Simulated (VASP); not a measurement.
B3Pd: single point with PBE

The system is B3Pd.

```
B Pd
1.0
     3.70619    0.00000    0.00000
    -1.85309    3.20965    0.00000
     0.00000    0.00000    4.16043
B Pd
3 1
Direct
  0.00000 0.00000 0.50000
  0.33333 0.66667 0.00000
  0.66667 0.33333 0.00000
  0.00000 0.00000 0.00000
```

- Program: VASP 6.6.1
- Task: single point
- Functional: PBE
- Potentials or basis: VASP PAW PBE potentials, release 64 (B, Pd)
- Cutoff: 500 eV
- k mesh: 6 × 6 × 6
- Occupations: gaussian, width 0.1 eV
- Spin: no spin polarisation
- Dipole correction: no
- Further INCAR settings: ALGO = Normal; EDIFF = 1e-06; NBANDS = 18

```yaml
Pressure: 0.0 GPa
Band_gap_on_the_k_mesh: zero (an odd number of electrons rules out a gap without spin polarisation)
```

Levels at points of the mesh, in eV from the Fermi level:
```tsv
k point	band 7	band 8	band 9	band 10	band 11	band 12
(0.00, 0.00, 0.00)	-4.34	0.13	0.13	0.17	0.26	2.63
(0.50, 0.00, 0.00)	-5.27	-4.48	-1.46	-0.18	1.11	1.36
(0.00, 0.00, 0.50)	-5.54	0.14	0.41	2.11	2.11	2.85
(0.50, 0.00, 0.50)	-5.75	-5.34	-4.13	-0.77	0.79	2.22
```

Wall time 21 s on 1 thread of Intel(R) Xeon(R) Processor (Emerald Rapids) (shared host), peak memory 0.17 GiB.

Caveat: an odd number of electrons without spin polarisation forces a metal; a magnetic or distorted state may lie lower.
